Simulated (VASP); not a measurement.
# LaFePO (P4/nmm) in VASP: single point with PBEsol

Aim: the single point of LaFePO with PBEsol.

Everything below comes from runs of VASP 6.6.1. Logs are shortened: lines on timing, memory, paths and dates and some standing lists are left out, and cuts for length are marked.

## 1. The cell of the first run

Symmetry: P4/nmm, No. 129, tetragonal system. Conventional cell: a = 3.881 Å, b = 3.881 Å, c = 8.380 Å, α = 90.00°, β = 90.00°, γ = 90.00°. Within 3.1 Å of La (site symmetry 4mm) lie 4 O at 2.33 Å. Fe (site symmetry -4m2) has 4 P at 2.20 Å and 4 Fe at 2.74 Å within 2.9 Å. P (site symmetry 4mm) has 4 Fe at 2.20 Å within 2.9 Å. O (site symmetry -4m2) has 4 La at 2.33 Å and 4 O at 2.74 Å within 3.1 Å.

## 2. Single point, PBEsol, collinear spin, ferromagnetic start

INCAR

```
SYSTEM = LaFePO
PREC = Accurate
ENCUT = 520
EDIFF = 1E-6
ISMEAR = -1
SIGMA = 0.05
LREAL = .False.
LASPH = .True.
NELM = 150
ALGO = Normal
ISIF = 2
LWAVE = .False.
LCHARG = .False.
ISPIN = 2
MAGMOM = 0 0 3 3 0 0 0 0
LORBIT = 11
LMAXMIX = 6
GGA = PS
NBANDS = 44
```

KPOINTS

```
regular mesh
0
Gamma
  7 7 3
  0 0 0
```

POSCAR

```
LaFePO
1.0
    3.8814252600      0.0000000000      0.0000000000
    0.0000000000      3.8814252600      0.0000000000
    0.0000000000      0.0000000000      8.3804520275
La Fe P O
2 2 2 2
Direct
    0.0000000000      0.5000000000      0.8471768693
    0.5000000000      0.0000000000      0.1528231307
    0.5000000000      0.5000000000      0.5000000000
    0.0000000000      0.0000000000      0.5000000000
    0.0000000000      0.5000000000      0.3755297920
    0.5000000000      0.0000000000      0.6244702080
    0.5000000000      0.5000000000      0.0000000000
    0.0000000000      0.0000000000      0.0000000000
```

Potentials or basis: VASP PAW PBE potentials, release 64 (La, Fe, P, O).

Command:

```console
> cat potpaw_PBE.64/La/POTCAR potpaw_PBE.64/Fe/POTCAR potpaw_PBE.64/P/POTCAR potpaw_PBE.64/O/POTCAR > POTCAR
> mpirun -np 1 vasp_std > vasp.out
```

OUTCAR:

```text
SYSTEM = LaFePO
   PREC = Accurate
   ENCUT = 520
   EDIFF = 1E-6
   ISMEAR = -1
   LREAL = .False.
   LASPH = .True.
   NELM = 150
   ISIF = 2
   ISPIN = 2
   LORBIT = 11
   GGA = PS

 ion  position               nearest neighbor table
   1  0.000  0.500  0.847-   7 2.33   8 2.33   8 2.33   7 2.33   6 3.32   6 3.32   6 3.32   6 3.32

   2  0.500  0.000  0.153-   7 2.33   8 2.33   7 2.33   8 2.33   5 3.32   5 3.32   5 3.32   5 3.32

   3  0.500  0.500  0.500-   5 2.20   6 2.20   6 2.20   5 2.20   4 2.74   4 2.74   4 2.74   4 2.74

   4  0.000  0.000  0.500-   5 2.20   6 2.20   5 2.20   6 2.20   3 2.74   3 2.74   3 2.74   3 2.74

   5  0.000  0.500  0.376-   3 2.20   4 2.20   4 2.20   3 2.20   2 3.32   2 3.32   2 3.32   2 3.32

   6  0.500  0.000  0.624-   3 2.20   4 2.20   3 2.20   4 2.20   1 3.32   1 3.32   1 3.32   1 3.32

   7  0.500  0.500  0.000-   1 2.33   2 2.33   2 2.33   1 2.33
   8  0.000  0.000  0.000-   1 2.33   2 2.33   1 2.33   2 2.33

  LATTYP: Found a simple tetragonal cell.
 ALAT       =     3.8814252600
 C/A-ratio  =     2.1591171969

  Lattice vectors:

 A1 = (   3.8814252600,   0.0000000000,   0.0000000000)
 A2 = (   0.0000000000,   3.8814252600,   0.0000000000)
 A3 = (   0.0000000000,   0.0000000000,   8.3804520275)

Analysis of symmetry for initial positions (statically):
=====================================================================
 Subroutine PRICEL returns:
 Original cell was already a primitive cell.

 Routine SETGRP: Setting up the symmetry group for a
 simple tetragonal supercell.

 Subroutine GETGRP returns: Found 16 space group operations
 (whereof  8 operations were pure point group operations)
 out of a pool of 16 trial point group operations.

The static configuration has the point symmetry D_2d.
 The point group associated with its full space group is D_4h.

Analysis of symmetry for dynamics (positions and initial velocities):
=====================================================================
 Subroutine PRICEL returns:
 Original cell was already a primitive cell.

 Routine SETGRP: Setting up the symmetry group for a
 simple tetragonal supercell.

 Subroutine GETGRP returns: Found 16 space group operations
 (whereof  8 operations were pure point group operations)
 out of a pool of 16 trial point group operations.

The dynamic configuration has the point symmetry D_2d.
 The point group associated with its full space group is D_4h.

Analysis of structural, dynamic, and magnetic symmetry:
=====================================================================
[... 165 lines left out ...]

  energy without entropy =      -66.71912071  energy(sigma->0) =      -66.73066609

 E-fermi :   7.9459     XC(G=0): -11.2552

 val. band max:        7.9270932649   @ k =   0.1429   0.0000   0.0000
 cond. band min:       7.9723769754   @ k =   0.1429   0.1429   0.3333
 fundamental gap:      0.0452837105
 Fermi energy:         7.9459277015

 spin component 1

 k-point     1 :       0.0000    0.0000    0.0000
  band No.  band energies     occupation
      1     -23.7538      1.00000
      2     -23.4850      1.00000
      3     -11.4740      1.00000
      4      -9.8541      1.00000
      5      -7.6127      1.00000
      6      -7.6127      1.00000
[... 889 lines left out ...]
     41      11.6558      0.00000
     42      11.6611      0.00000
 Fermi energy:         7.9459277015

 spin component 2

 k-point     1 :       0.0000    0.0000    0.0000
  band No.  band energies     occupation
      1     -23.7538      1.00000
      2     -23.4850      1.00000
      3     -11.4740      1.00000
      4      -9.8540      1.00000
      5      -7.6127      1.00000
      6      -7.6127      1.00000
[... 889 lines left out ...]
     41      11.6556      0.00000
     42      11.6597      0.00000
 [bands above 42 left out]

------------------------ aborting loop because EDIFF is reached ----------------------------------------

  FORCE on cell =-STRESS in cart. coord.  units (eV):
  Direction    XX          YY          ZZ          XY          YZ          ZX
  --------------------------------------------------------------------------------------
  -------------------------------------------------------------------------------------
  Total        0.1879010      0.1879010      0.0166909      0.0000000      0.0000000      0.0000000
  in kB        2.3844586      2.3844586      0.2118076      0.0000000      0.0000000      0.0000000
  external PRESSURE =       1.6602416 kB  Pullay stress =       0.0000000 kB

 VOLUME and BASIS-vectors are now :
 -----------------------------------------------------------------------------
  energy-cutoff  :      520.00
  volume of cell :      126.26
      direct lattice vectors                 reciprocal lattice vectors
     3.881425260  0.000000000  0.000000000     0.257637320  0.000000000  0.000000000
     0.000000000  3.881425260  0.000000000     0.000000000  0.257637320  0.000000000
     0.000000000  0.000000000  8.380452028     0.000000000  0.000000000  0.119325306

 POSITION                                       TOTAL-FORCE (eV/Angst)
 -----------------------------------------------------------------------------------
      0.00000      1.94071      7.09973        -0.000000      0.000000      0.000126
      1.94071      0.00000      1.28073         0.000000      0.000000     -0.000126
      1.94071      1.94071      4.19023         0.000000      0.000000      0.000000
      0.00000      0.00000      4.19023        -0.000000     -0.000000      0.000000
      0.00000      1.94071      3.14711         0.000000      0.000000     -0.064312
      1.94071      0.00000      5.23334        -0.000000      0.000000      0.064312
      1.94071      1.94071      0.00000        -0.000000      0.000000      0.000000
      0.00000      0.00000      0.00000        -0.000000      0.000000      0.000000
 -----------------------------------------------------------------------------------
    total drift:                                0.000000      0.000000      0.000000

  FREE ENERGIE OF THE ION-ELECTRON SYSTEM (eV)
  ---------------------------------------------------
  free  energy   TOTEN  =       -66.7422114846 eV

  energy  without entropy=      -66.7191207053  energy(sigma->0) =      -66.73066609

 total charge

# of ion       s       p       d       f       tot
--------------------------------------------------
    1        2.042   5.664   0.729   0.261   8.695
    2        2.042   5.664   0.729   0.261   8.695
    3        0.451   0.573   6.571   0.000   7.596
    4        0.451   0.573   6.571   0.000   7.596
    5        1.025   1.488   0.000   0.000   2.513
    6        1.025   1.488   0.000   0.000   2.513
    7        1.570   3.469   0.000   0.000   5.039
    8        1.570   3.469   0.000   0.000   5.039
--------------------------------------------------
tot         10.175  22.388  14.600   0.523  47.685

 magnetization (x)

# of ion       s       p       d       f       tot
--------------------------------------------------
    1       -0.000   0.000   0.000   0.000  -0.000
    2       -0.000   0.000   0.000   0.000  -0.000
    3       -0.000   0.000  -0.000   0.000  -0.000
    4       -0.000   0.000  -0.000   0.000  -0.000
    5       -0.000   0.000   0.000   0.000   0.000
    6       -0.000   0.000   0.000   0.000   0.000
    7       -0.000  -0.000   0.000   0.000  -0.000
    8       -0.000  -0.000   0.000   0.000  -0.000
--------------------------------------------------
tot         -0.000   0.000  -0.000   0.000  -0.000
```

stdout:

```text
POSCAR found type information on POSCAR LaFeP O
 POSCAR found :  4 types and       8 ions
 scaLAPACK will be used
 -----------------------------------------------------------------------------
|                                                                             |
|                                                                             |
|     You enforced a specific xc type in the INCAR file but a different       |
|     I HOPE YOU KNOW WHAT YOU ARE DOING!                                     |
|                                                                             |
 -----------------------------------------------------------------------------

 LDA part: xc-table for (Slater+PW92), standard interpolation
 POSCAR, INCAR and KPOINTS ok, starting setup
 FFT: planning ... GRIDC
 FFT: planning ... GRID_SOFT
 FFT: planning ... GRID
 WAVECAR not read
 entering main loop
```

It took 9.5 min on 1 thread of Intel Xeon (Emerald Rapids), shared host; peak memory 0.4 GiB.

What came out:

```
Free energy                                           : -66.7422 eV
Pressure                                              : 0.2 GPa
Largest force                                         : 0.064 eV/Å
Band gap on the k mesh                                : zero (filled and empty bands overlap)
Net moment                                            : 0.00 μB per cell
Valence electrons inside the program's atomic spheres : La 8.70; Fe 7.60; P 2.51; O 5.04
```

Forces in eV/Å, atoms in the order of the input:
```
La   0.000  0.000  0.000
La   0.000  0.000  0.000
Fe   0.000  0.000  0.000
Fe   0.000  0.000  0.000
P    0.000  0.000 -0.064
P    0.000  0.000  0.064
O    0.000  0.000  0.000
O    0.000  0.000  0.000
```

Caveat: the moments typed at the start vanished in this run; the PAW data sets were made with another functional, which shifts forces and pressure a little; spin-orbit coupling is left out, which moves the levels of the heavy elements.

The gap in the log of VASP goes by the Fermi energy; the results here count the filled bands.